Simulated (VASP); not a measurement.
# SrCl2 in VASP: single point with HSE06

Aim: the single point of SrCl2 with HSE06.

Program: VASP 6.6.1. These are calculated values, not measurements. Logs are shortened: lines on timing, memory, paths and dates and some standing lists are left out, and cuts for length are marked.

### Step 1. The cell of the first run

The cell holds a slab with vacuum, 3 atoms: a = 4.438 Å, b = 4.438 Å, c = 30.643 Å, α = 90.00°, β = 90.00°, γ = 120.00°.

### Step 2. Single point, HSE06

Input file POSCAR:

```
SrCl2
1.0
    4.4375831740      0.0000000000      0.0000000000
   -2.2187915870      3.8430597601      0.0000000000
    0.0000000000      0.0000000000     30.6433977160
Sr Cl
1 2
Direct
    0.0000000000      0.0000000000      0.2937011125
    0.3333333333      0.6666666667      0.3388451229
    0.6666666667      0.3333333333      0.2485571021
```

Input file INCAR.step1:

```
SYSTEM = SrCl2
PREC = Accurate
ENCUT = 520
EDIFF = 1E-5
ISMEAR = -1
SIGMA = 0.02
LREAL = .FALSE.
LASPH = .TRUE.
NELM = 100
ALGO = Normal
ISIF = 2
LWAVE = .TRUE.
LCHARG = .FALSE.
LDIPOL = .TRUE.
IDIPOL = 3
DIPOL = 0.5 0.5 0.294
NBANDS = 19
GGA = PE
```

Input file INCAR.step2:

```
SYSTEM = SrCl2
PREC = Accurate
ENCUT = 520
EDIFF = 1E-7
ISMEAR = -1
SIGMA = 0.02
LREAL = .FALSE.
LASPH = .TRUE.
NELM = 100
ALGO = Normal
ISIF = 2
LWAVE = .FALSE.
LCHARG = .FALSE.
LDIPOL = .TRUE.
IDIPOL = 3
DIPOL = 0.5 0.5 0.294
GGA = PE
LHFCALC = .TRUE.
HFSCREEN = 0.2079
PRECFOCK = Normal
NBANDS = 19
ISTART = 1
```

Input file KPOINTS:

```
Automatic mesh
0
G
  6 6 1
  0 0 0
```

Potentials or basis: VASP PAW PBE potentials, release 64 (Sr_sv, Cl).

On the command line:

```sh
cat potpaw_PBE.64/Sr_sv/POTCAR potpaw_PBE.64/Cl/POTCAR > POTCAR
cp INCAR.step1 INCAR
mpirun -np 1 vasp_std > vasp.out
cp INCAR.step2 INCAR
mpirun -np 1 vasp_std > vasp.out
```

OUTCAR:

```text
SYSTEM = SrCl2
   PREC = Accurate
   ENCUT = 520
   EDIFF = 1E-7
   ISMEAR = -1
   LREAL = .FALSE.
   LASPH = .TRUE.
   NELM = 100
   ISIF = 2
   GGA = PE
   LHFCALC = .TRUE.
   HFSCREEN = 0.2079
   PRECFOCK = Normal
   ISTART = 1

 ion  position               nearest neighbor table
   1  0.000  0.000  0.294-   2 2.91   3 2.91   2 2.91   3 2.91   2 2.91   3 2.91
   2  0.333  0.667  0.339-   1 2.91   1 2.91   1 2.91
   3  0.667  0.333  0.249-   1 2.91   1 2.91   1 2.91

  LATTYP: Found a hexagonal cell.
 ALAT       =     4.4375831740
 C/A-ratio  =     6.9054249835

  Lattice vectors:

 A1 = (   4.4375831740,   0.0000000000,   0.0000000000)
 A2 = (  -2.2187915870,   3.8430597601,   0.0000000000)
 A3 = (   0.0000000000,   0.0000000000,  30.6433977160)

Analysis of symmetry for initial positions (statically):
=====================================================================
 Subroutine PRICEL returns:
 Original cell was already a primitive cell.

 Routine SETGRP: Setting up the symmetry group for a
 hexagonal supercell.

 Subroutine GETGRP returns: Found 12 space group operations
 (whereof  6 operations were pure point group operations)
 out of a pool of 24 trial point group operations.

The static configuration has the point symmetry C_3v.
 The point group associated with its full space group is D_3d.

Analysis of symmetry for dynamics (positions and initial velocities):
=====================================================================
 Subroutine PRICEL returns:
 Original cell was already a primitive cell.

 Routine SETGRP: Setting up the symmetry group for a
 hexagonal supercell.

 Subroutine GETGRP returns: Found 12 space group operations
 (whereof  6 operations were pure point group operations)
 out of a pool of 24 trial point group operations.

The dynamic configuration has the point symmetry C_3v.
 The point group associated with its full space group is D_3d.

 Subroutine INISYM returns: Found 12 space group operations
 (whereof  6 operations are pure point group operations),
 and found     1 'primitive' translations

----------------------------------------------------------------------------------------

                                     Primitive cell

  volume of cell :     522.5894

  direct lattice vectors                    reciprocal lattice vectors
     4.437583174  0.000000000  0.000000000     0.225347889  0.130104664  0.000000000
    -2.218791587  3.843059760  0.000000000     0.000000000  0.260209329  0.000000000
     0.000000000  0.000000000 30.643397716     0.000000000  0.000000000  0.032633457

  length of vectors
     4.437583174  4.437583174 30.643397716     0.260209329  0.260209329  0.032633457

  position of ions in fractional coordinates (direct lattice)
     0.000000000  0.000000000  0.293701113
     0.333333333  0.666666667  0.338845123
     0.666666667  0.333333333  0.248557102

  ion indices of the primitive-cell ions
   primitive index   ion index
                 1           1
                 2           2
                 3           3

----------------------------------------------------------------------------------------

 KPOINTS: Automatic mesh

Automatic generation of k-mesh.
 Grid dimensions read from file:
 generate k-points for:    6    6    1

 Generating k-lattice:

  Cartesian coordinates                     Fractional coordinates (reciprocal lattice)
     0.037557981  0.021684111  0.000000000     0.166666667 -0.000000000  0.000000000
     0.000000000  0.043368221  0.000000000     0.000000000  0.166666667  0.000000000
     0.000000000  0.000000000  0.032633457     0.000000000  0.000000000  1.000000000

  Length of vectors
     0.043368221  0.043368221  0.032633457

  Shift w.r.t. Gamma in fractional coordinates (k-lattice)
     0.000000000  0.000000000  0.000000000

 Subroutine IBZKPT returns following result:
 ===========================================

 Found      7 irreducible k-points:

 Following reciprocal coordinates:
            Coordinates               Weight
  0.000000  0.000000  0.000000      1.000000
  0.166667  0.000000  0.000000      6.000000
  0.333333  0.000000  0.000000      6.000000
  0.500000  0.000000  0.000000      3.000000
  0.166667  0.166667  0.000000      6.000000
  0.333333  0.166667  0.000000     12.000000
  0.333333  0.333333  0.000000      2.000000
   k-points           NKPTS =      7   k-points in BZ     NKDIM =     36   number of bands    NBANDS=     19
   number of dos      NEDOS =    301   number of ions     NIONS =      3
   total plane-waves  NPLWV = 311040
   dimension x,y,z NGX =    36 NGY =   36 NGZ =  240
   dimension x,y,z NGXF=    72 NGYF=   72 NGZF=  480
   ions per type =               1   2
   NGX,Y,Z   is equivalent  to a cutoff of  13.49, 13.49, 13.02 a.u.
   NGXF,Y,Z  is equivalent  to a cutoff of  26.97, 26.97, 26.04 a.u.
 SYSTEM =  SrCl2
   PREC   = accura    normal or accurate (medium, high low for compatibility)
   ISTART =      1    job   : 0-new  1-cont  2-samecut
   ICHARG =      0    charge: 1-file 2-atom 10-const
   ISPIN  =      1    spin polarized calculation?
   LNONCOLLINEAR =      F non collinear calculations
   LSORBIT =      F    spin-orbit coupling
   LASPH  =      T    aspherical Exc in radial PAW
   ENCUT  =  520.0 eV  38.22 Ry    6.18 a.u.   8.25  8.25 56.98*2*pi/ulx,y,z
   NELM   =    100;   NELMIN=  2; NELMDL=  0     # of ELM steps
   EDIFF  = 0.1E-06   stopping-criterion for ELM
   LREAL  =      F    real-space projection
   EDIFFG = 0.1E-05   stopping-criterion for IOM
   NSW    =      0    number of steps for IOM
   IBRION =     -1    ionic relax: 0-MD 1-quasi-New 2-CG
   NFREE  =      0    steps in history (QN), initial steepest desc. (CG)
   ISIF   =      2    stress and relaxation
   ISYM   =      3    0-nonsym 1-usesym 2-fastsym
   POTIM  = 0.5000    time-step for ionic-motion
   TEBEG  =    0.0;   TEEND  =   0.0 temperature during run
   PSTRESS=    0.0 pullay stress
   NELECT =      24.0000    total number of electrons
   NUPDOWN=      -1.0000    fix difference up-down
   EMIN   =  10.00;   EMAX   =-10.00  energy-range for DOS
   EFERMI =   0.00;   METHOD = LEGACY
   ISMEAR =    -1;   SIGMA  =   0.02  broadening in eV -4-tet -1-fermi 0-gaus
   EFERMI_NEDOS =   21; number of points for ismear=-14 and -15
   IALGO  =     38    algorithm
   IMIX   =      1    mixing-type and parameters
     AMIX     =   0.40;   BMIX     =  1.00
     AMIX_MAG =   1.60;   BMIX_MAG =  1.00
  volume/ion in A,a.u.               =     174.20      1175.54
  Fermi-wavevector in a.u.,A,eV,Ry     =   0.586262  1.107874  4.676365  0.343703
  Thomas-Fermi vector in A             =   1.632675
   LORBIT       =      0    0 simple, 1 ext, 2 COOP (PROOUT), +10 PAW based schemes
   GGA     = PE    functional components
   LHFCALC =     T    Hartree Fock is set to
   PRECFOCK=normal    Normal, Fast or Accurate (Low or Medium for compatibility)
   ENCUT4O =  -1.0   cutoff for four orbital integrals eV
   NKREDX  =     1    reduce k-point grid by
   NKREDY  =     1    reduce k-point grid by
   NKREDZ  =     1    reduce k-point grid by
   AEXX    =    0.2500 exact exchange contribution
   HFSCREEN=    0.2079 screening length (either q_TF or 0.3 A-1)
   HFSCREENC=   0.2079 screening length for correlation (either q_TF or 0.3 A-1)
   ENCUTFOCK=  -1.0 apply spherical cutoff to Coloumb kernel
   IVDW    =     0    specifies the selected vdW correction
   LEPSILON=     F    determine dielectric tensor
   LRPA    =     F    only Hartree local field effects (RPA)
 non-spin polarized calculation
  energy-cutoff  :      520.00
  volume of cell :      522.59
 maximum number of plane-waves:     14122
 NGX is ok and might be reduce to    36
  NGX = 28; NGY = 28; NGZ =180

 number of electron      24.0000001 magnetization

 dipolmoment           0.000000      0.000000      0.000000 electrons x Angstroem

 Free energy of the ion-electron system (eV)
  ---------------------------------------------------
  ext. energy  EPLUGINS =         0.00000000
  ---------------------------------------------------
  free energy    TOTEN  =       -14.63265622 eV

  energy without entropy =      -14.63265622  energy(sigma->0) =      -14.63265622

 E-fermi :  -7.1117     XC(G=0):  -1.4359

 val. band max:       -7.6764546295   @ k =   0.1667   0.1667   0.0000
 cond. band min:      -0.5683394339   @ k =   0.0000   0.0000   0.0000
 fundamental gap:      7.1081151956
 Fermi energy:        -7.1117343076

 k-point     1 :       0.0000    0.0000    0.0000
  band No.  band energies     occupation
      1     -42.0469      2.00000
      2     -23.1079      2.00000
      3     -22.7488      2.00000
      4     -22.7488      2.00000
      5     -21.2968      2.00000
      6     -20.6553      2.00000
      7      -8.9523      2.00000
      8      -8.7300      2.00000
      9      -8.7300      2.00000
     10      -7.8438      2.00000
     11      -7.8438      2.00000
     12      -7.7645      2.00000
     13      -0.5683      0.00000
     14       0.6334      0.00000
     15       0.7598      0.00000
     16       0.7598      0.00000
     17       1.2068      0.00000
     18       1.4558      0.00000
     19       1.4587      0.00000

 k-point     2 :       0.1667    0.0000    0.0000
  band No.  band energies     occupation
      1     -42.0446      2.00000
      2     -23.0594      2.00000
      3     -22.9184      2.00000
      4     -22.7601      2.00000
      5     -21.0937      2.00000
      6     -20.7365      2.00000
      7      -8.9090      2.00000
      8      -8.7776      2.00000
      9      -8.6649      2.00000
     10      -8.0697      2.00000
     11      -7.9293      2.00000
     12      -7.6860      2.00000
     13      -0.0841      0.00000
     14       0.4837      0.00000
     15       0.7881      0.00000
     16       1.0903      0.00000
     17       1.4770      0.00000
     18       1.6119      0.00000
     19       1.7367      0.00000

 k-point     3 :       0.3333    0.0000    0.0000
  band No.  band energies     occupation
      1     -42.0400      2.00000
      2     -23.2043      2.00000
      3     -22.9130      2.00000
      4     -22.7824      2.00000
      5     -21.0084      2.00000
      6     -20.6771      2.00000
      7      -9.0799      2.00000
      8      -8.7215      2.00000
      9      -8.5148      2.00000
     10      -8.1794      2.00000
     11      -8.1133      2.00000
     12      -7.7246      2.00000
     13       0.0531      0.00000
     14       1.1059      0.00000
     15       1.3056      0.00000
     16       1.6256      0.00000
     17       1.8679      0.00000
     18       2.3602      0.00000
     19       2.5551      0.00000

 k-point     4 :       0.5000    0.0000    0.0000
  band No.  band energies     occupation
      1     -42.0377      2.00000
      2     -23.3116      2.00000
      3     -22.8414      2.00000
      4     -22.7934      2.00000
      5     -21.1048      2.00000
      6     -20.5408      2.00000
      7      -9.2630      2.00000
      8      -8.6238      2.00000
      9      -8.3934      2.00000
     10      -8.2486      2.00000
     11      -8.0196      2.00000
     12      -7.9184      2.00000
     13      -0.0493      0.00000
     14       1.3107      0.00000
     15       1.9900      0.00000
     16       2.3779      0.00000
     17       2.4180      0.00000
     18       2.7365      0.00000
     19       3.2875      0.00000

 k-point     5 :       0.1667    0.1667    0.0000
  band No.  band energies     occupation
      1     -42.0411      2.00000
      2     -23.1002      2.00000
      3     -22.9863      2.00000
      4     -22.7934      2.00000
      5     -20.8558      2.00000
      6     -20.8458      2.00000
      7      -8.9410      2.00000
      8      -8.7671      2.00000
      9      -8.5972      2.00000
     10      -8.2048      2.00000
     11      -8.0834      2.00000
     12      -7.6765      2.00000
     13       0.4391      0.00000
     14       0.5705      0.00000
     15       1.1633      0.00000
     16       1.1636      0.00000
     17       1.9333      0.00000
     18       2.0773      0.00000
     19       2.2735      0.00000

 k-point     6 :       0.3333    0.1667    0.0000
  band No.  band energies     occupation
      1     -42.0377      2.00000
      2     -23.2339      2.00000
      3     -22.9200      2.00000
      4     -22.8332      2.00000
      5     -20.9616      2.00000
      6     -20.6441      2.00000
      7      -9.1082      2.00000
      8      -8.7048      2.00000
      9      -8.5022      2.00000
     10      -8.2346      2.00000
     11      -8.0923      2.00000
     12      -7.8460      2.00000
     13       0.3200      0.00000
     14       1.0735      0.00000
     15       1.4701      0.00000
     16       2.1045      0.00000
     17       2.5300      0.00000
     18       3.1462      0.00000
     19       3.1710      0.00000

 k-point     7 :       0.3333    0.3333    0.0000
  band No.  band energies     occupation
      1     -42.0365      2.00000
      2     -23.1074      2.00000
      3     -23.1074      2.00000
      4     -22.8342      2.00000
      5     -20.7740      2.00000
      6     -20.7740      2.00000
      7      -8.9490      2.00000
      8      -8.7315      2.00000
      9      -8.7315      2.00000
     10      -8.0809      2.00000
     11      -8.0415      2.00000
     12      -8.0415      2.00000
     13       0.7724      0.00000
     14       1.0875      0.00000
     15       1.0875      0.00000
     16       2.8294      0.00000
     17       2.8294      0.00000
     18       3.1765      0.00000
     19       3.6660      0.00000

------------------------ aborting loop because EDIFF is reached ----------------------------------------

 vacuum level on the upper side and lower side of the slab       (xc-potential included)        -0.039        -0.039

  FORCE on cell =-STRESS in cart. coord.  units (eV):
  Direction    XX          YY          ZZ          XY          YZ          ZX
  --------------------------------------------------------------------------------------
  -------------------------------------------------------------------------------------
  Total        0.0951909      0.0951909      0.0362020     -0.0000000      0.0000000      0.0000000
  in kB        0.2918405      0.2918405      0.1109896     -0.0000000      0.0000000      0.0000000
  external PRESSURE =       0.2315569 kB  Pullay stress =       0.0000000 kB

 VOLUME and BASIS-vectors are now :
 -----------------------------------------------------------------------------
  energy-cutoff  :      520.00
  volume of cell :      522.59
      direct lattice vectors                 reciprocal lattice vectors
     4.437583174  0.000000000  0.000000000     0.225347889  0.130104664  0.000000000
    -2.218791587  3.843059760  0.000000000     0.000000000  0.260209329  0.000000000
     0.000000000  0.000000000 30.643397716     0.000000000  0.000000000  0.032633457

 POSITION                                       TOTAL-FORCE (eV/Angst)
 -----------------------------------------------------------------------------------
      0.00000      0.00000      9.00000        -0.000000      0.000000     -0.000000
     -0.00000      2.56204     10.38337        -0.000000      0.000000      0.023298
      2.21879      1.28102      7.61663         0.000000      0.000000     -0.023298
 -----------------------------------------------------------------------------------
    total drift:                                0.000000     -0.000000      0.000001

  FREE ENERGIE OF THE ION-ELECTRON SYSTEM (eV)
  ---------------------------------------------------
  free  energy   TOTEN  =       -14.6326562194 eV

  energy  without entropy=      -14.6326562194  energy(sigma->0) =      -14.63265622

 vacuum level on the upper side and lower side of the slab         1.194         1.195
```

Run time: 60 min. Hardware: 1 thread of Intel Xeon Platinum 8259CL at 2.50GHz (Skylake/Cascade Lake), shared host; peak memory 0.9 GiB.

What came out:

- Free energy: -14.6327 eV
- Largest force: 0.023 eV/Å
- Band gap on the k mesh: 7.11 eV (least direct gap 7.20 eV)

Forces in eV/Å, atoms in the order of the input:
```
Sr   0.000  0.000  0.000
Cl   0.000  0.000  0.023
Cl   0.000  0.000 -0.023
```

Caveat: the PAW data sets were made with another functional, which shifts forces and pressure a little.
